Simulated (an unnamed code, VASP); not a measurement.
Ti in VASP and in the unnamed code

```
CELL_PARAMETERS angstrom
2.98218 0.00000 0.00000
-1.49109 2.58264 0.00000
0.00000 0.00000 4.34275
ATOMIC_POSITIONS crystal
Ti 0.33333 0.66667 0.25000
Ti 0.66667 0.33333 0.75000
```

Alike in both runs: task single point; functional PBEsol; k mesh 24 × 24 × 14; occupations gaussian, width 0.15 eV; no spin polarisation.

|  | VASP | unnamed code |
| --- | --- | --- |
| version | VASP 6.6.1 | unnamed code |
| potentials or method | VASP PAW PBE potentials, release 64 (Ti_sv) | scalar-relativistic, plane waves, PAW |
| plane-wave cutoff (eV) | 520 | 420 |
| valence electrons in the cell | 24 | 24 |

```tsv
	VASP	unnamed code	unnamed code less VASP
gap on the k mesh at the Fermi level (eV)	none	none	-
pressure (GPa)	0.1	0.4	+0.30
traceless stress, the component that is largest in VASP (GPa)	5.91	5.94	+0.031
```

VASP's potentials were made for PBE, not for PBEsol. A gap of «none» marks a metal or a gap that the smearing closes.

Time and hardware:

- unnamed code: 5.8 s of wall time on 1 thread of an Intel Xeon 6975P-C (Granite Rapids), started by `dft run input.yaml --threads 1 --pin off --max-ram 2560MiB --backend cpu --events-out ev --progress --plain --runs-dir out`.

Each time is that of a single run on a host shared with other jobs, which can slow it. A time includes anything else that the run computed. The unnamed code was a development build.
